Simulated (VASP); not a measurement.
Si8O14F (a cell with a defect), 23 atoms in the cell. The cell holds a defect, 23 atoms: a = 7.030 Å, b = 7.030 Å, c = 6.928 Å, α = 90.00°, β = 90.00°, γ = 90.00°. 

| Property | Result |
| --- | --- |
| Program | VASP 6.6.1 |
| Task | single point |
| Functional | PBE |
| Potentials or basis | VASP PAW PBE potentials, release 64 (Si, O, F) |
| Cutoff | 520 eV |
| k mesh | 2 × 2 × 2 |
| Occupations | gaussian, width 0.05 eV |
| Spin | collinear spin |
| Starting moments | [0.0, 0.0, 0.0, 0.0, 0.0, 0.0, 0.0, 0.0, 0.0, 0.0, 0.0, 0.0, 0.0, 0.0, 0.0, 0.0, 0.0, 0.0, 0.0, 0.0, 0.0, 0.0, 1.0] μB |
| Dipole correction | no |
| Charge | 2 |
| Further INCAR settings | LREAL = Auto; ALGO = Normal; EDIFF = 1e-07; NBANDS = 82; NELECT = 121.0 |

Potentials or basis: VASP PAW PBE potentials, release 64 (Si, O, F).

The run is started by

```sh
$ cat potpaw_PBE.64/Si/POTCAR potpaw_PBE.64/O/POTCAR potpaw_PBE.64/F/POTCAR > POTCAR
$ mpirun -np 1 vasp_std > vasp.out
```

Hardware: 1 thread of Oxide Virtual Turin-like Processor (shared host).

Problem. Estimate the wall time of this run.

Solution. Wall time 9.9 min on 1 thread of Oxide Virtual Turin-like Processor, on a shared host, peak memory 0.64 GiB. Counts: scf iterations 18, k points 8.
